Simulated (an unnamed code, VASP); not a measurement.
## ZrO2 in VASP and in the unnamed code

POSCAR

```
ZrO2
1.0
    3.5844888540      0.0000000000      0.0000000000
    0.0000000000      3.5844888540      0.0000000000
    0.0000000000      0.0000000000      5.1787666228
Zr O
2 4
Direct
    0.0000000000      0.0000000000      0.0000000000
    0.5000000000      0.5000000000      0.5000000000
    0.0000000000      0.5000000000      0.2988491129
    0.0000000000      0.5000000000      0.7988491129
    0.5000000000      0.0000000000      0.7011508871
    0.5000000000      0.0000000000      0.2011508871
```

File INCAR.step1:

```
SYSTEM = ZrO2
  ALGO = Normal
  EDIFF = 1E-5
  ENCUT = 660
  GGA = PE
  GGA_COMPAT = .False.
  ISMEAR = 0
  LASPH = .True.
  LCHARG = .False.
  LREAL = .False.
  LWAVE = .True.
  NBANDS = 33
  NELM = 120
  PREC = Accurate
  SIGMA = 0.02
```

INCAR.step2

```
SYSTEM = ZrO2
  ALGO = Normal
  EDIFF = 1E-6
  ENCUT = 660
  GGA_COMPAT = .False.
  ISIF = 2
  ISMEAR = 0
  ISTART = 1
  LASPH = .True.
  LCHARG = .False.
  LMIXTAU = .True.
  LREAL = .False.
  LWAVE = .False.
  METAGGA = R2SCAN
  NBANDS = 33
  NELM = 120
  PREC = Accurate
  SIGMA = 0.02
```

Contents of KPOINTS:

```
k-points
0
Gamma
  6 6 6
  0 0 0
```

Input for the unnamed code:

```yaml
crystal:
  lattice:
    - [3.584488854, 0.0, 0.0]
    - [0.0, 3.584488854, 0.0]
    - [0.0, 0.0, 5.1787666228]
  atoms:
    - { symbol: Zr, position: [0.0, 0.0, 0.0] }
    - { symbol: Zr, position: [0.5, 0.5, 0.5] }
    - { symbol: O, position: [0.0, 0.5, 0.2988491129] }
    - { symbol: O, position: [0.0, 0.5, 0.7988491129] }
    - { symbol: O, position: [0.5, 0.0, 0.7011508871] }
    - { symbol: O, position: [0.5, 0.0, 0.2011508871] }
basis:
  ecutwfc: 500
kpoints:
  mp_grid: { grid: [6, 6, 6] }
hamiltonian:
  xc: r2scan
  pseudopotentials: { kind: paw, paw: { folder: soft_1 } }
scf:
  occupations: { method: gaussian, width: 0.02 }
output:
  forces: true
  stress: true
  eigenvalues: true
```

Alike in both runs: task single point; functional r2SCAN; k mesh 6 × 6 × 6; occupations gaussian, width 0.02 eV; no spin polarisation.

|  | VASP | unnamed code |
| --- | --- | --- |
| version | VASP 6.6.1 | unnamed code |
| potentials or method | VASP PAW PBE potentials, release 64 (Zr_sv, O) | scalar-relativistic, plane waves, PAW |
| plane-wave cutoff (eV) | 660 | 500 |
| valence electrons in the cell | 48 | 48 |

|  | VASP | unnamed code | unnamed code less VASP |
| --- | --- | --- | --- |
| gap on the k mesh at the Fermi level (eV) | 4.62 | 4.64 | +0.015 |
| least direct gap on the mesh (eV) | 4.72 | 4.73 | +0.013 |
| pressure (GPa) | 3.7 | 3.5 | -0.19 |
| traceless stress, the component that is largest in VASP (GPa) | -0.04 | 0.07 | +0.105 |
| rms of the force components (eV/Å) | 0.012 | 0.005 | -0.0072 |

VASP's potentials were made for PBE, not for r2SCAN. Atom by atom the forces differ by 0.016 eV/Å (rms over components).

Time and hardware:

- unnamed code: 1.4 s of wall time on 4 threads of an Intel Xeon 6975P-C (Granite Rapids), started by `dft run input.yaml --threads 4 --pin off --max-ram 10240MiB --backend cpu --events-out ev --progress --plain --runs-dir out`.

Each run was timed once on a host shared with other jobs, which can slow it. A run may also have computed things that aren't shown. The unnamed code was a development build. These times show the scale of the cost.
